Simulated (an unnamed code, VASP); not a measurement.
# One calculation of C, two programs

File INCAR:

```
SYSTEM = C
ALGO = Normal ; EDIFF = 1E-6
ENCUT = 520 ; ISIF = 2
ISMEAR = 0 ; LASPH = .TRUE.
LCHARG = .FALSE. ; LREAL = .FALSE.
LWAVE = .FALSE. ; NBANDS = 36
NELM = 80 ; PREC = Accurate
SIGMA = 0.05
```

The input KPOINTS:

```
k-points
0
G
  12 12 2
  0 0 0
```

File POSCAR:

```
C
1.0
    2.3758000000      0.0000000000      0.0000000000
   -1.1879000000      2.0575031543      0.0000000000
    0.0000000000      0.0000000000     11.8821000000
C
12
Direct
    0.0000000000      0.0000000000      0.1868599868
    0.0000000000      0.0000000000      0.6868599868
    0.0000000000      0.0000000000      0.3131400132
    0.0000000000      0.0000000000      0.8131400132
    0.3333333333      0.6666666667      0.5207718743
    0.6666666667      0.3333333333      0.0207718743
    0.3333333333      0.6666666667      0.9792281257
    0.6666666667      0.3333333333      0.4792281257
    0.3333333333      0.6666666667      0.6450609412
    0.6666666667      0.3333333333      0.1450609412
    0.3333333333      0.6666666667      0.8549390588
    0.6666666667      0.3333333333      0.3549390588
```

Input for the unnamed code:

```yaml
crystal:
  lattice:
    - [2.3758, 0.0, 0.0]
    - [-1.1879, 2.0575031543, 0.0]
    - [0.0, 0.0, 11.8821]
  atoms:
    - { symbol: C, position: [0.0, 0.0, 0.1868599868] }
    - { symbol: C, position: [0.0, 0.0, 0.6868599868] }
    - { symbol: C, position: [0.0, 0.0, 0.3131400132] }
    - { symbol: C, position: [0.0, 0.0, 0.8131400132] }
    - { symbol: C, position: [0.3333333333, 0.6666666667, 0.5207718743] }
    - { symbol: C, position: [0.6666666667, 0.3333333333, 0.0207718743] }
    - { symbol: C, position: [0.3333333333, 0.6666666667, 0.9792281257] }
    - { symbol: C, position: [0.6666666667, 0.3333333333, 0.4792281257] }
    - { symbol: C, position: [0.3333333333, 0.6666666667, 0.6450609412] }
    - { symbol: C, position: [0.6666666667, 0.3333333333, 0.1450609412] }
    - { symbol: C, position: [0.3333333333, 0.6666666667, 0.8549390588] }
    - { symbol: C, position: [0.6666666667, 0.3333333333, 0.3549390588] }
basis:
  ecutwfc: 520.0
kpoints:
  mp_grid: { grid: [12, 12, 2] }
hamiltonian:
  xc: lda
  pseudopotentials: { kind: paw, paw: { folder: soft_1 } }
scf:
  occupations: { method: gaussian, width: 0.05 }
output:
  forces: true
  stress: true
  eigenvalues: true
```

Alike in both runs: task single point; functional LDA; k mesh 12 × 12 × 2; occupations gaussian, width 0.05 eV; no spin polarisation.

```csv
,VASP,unnamed code
version,VASP 6.6.1,unnamed code
potentials or method,"VASP PAW LDA potentials, release 64 (C), cutoff 520 eV","scalar-relativistic, plane waves, PAW"
valence electrons in the cell,48,48
```

VASP gave:

| Item | Value |
| --- | --- |
| gap on the k mesh at the Fermi level (eV) | 4.94 |
| least direct gap on the mesh (eV) | 5.52 |
| rms of the force components (eV/Å) | 0.138 |

What did the unnamed code give for the same quantities?

gap on the k mesh at the Fermi level (eV): 4.95; least direct gap on the mesh (eV): 5.52; rms of the force components (eV/Å): 0.135.

LDA's correlation is that of Perdew and Zunger in VASP and of Perdew and Wang (1992) in the unnamed code. Atom by atom the forces differ by 0.003 eV/Å (rms over components).

Cost of the runs:

|  | unnamed code | VASP |
| --- | --- | --- |
| wall time | 5.4 s | not given |
| run on | 2 threads | 1 core |
| processor | Arm Neoverse N1 | AMD EPYC 7R13 (Zen 3) |
| launch command | `dft run input.yaml --threads 2 --pin off --max-ram 4096MiB --backend cpu --events-out ev --progress --plain --runs-dir out` | `mpirun -np 1 vasp_std > vasp.out` |

Each run was timed once on a shared host, so it is rough. A time includes anything else that the run computed. The unnamed code was a development build. These times show the scale of the cost.
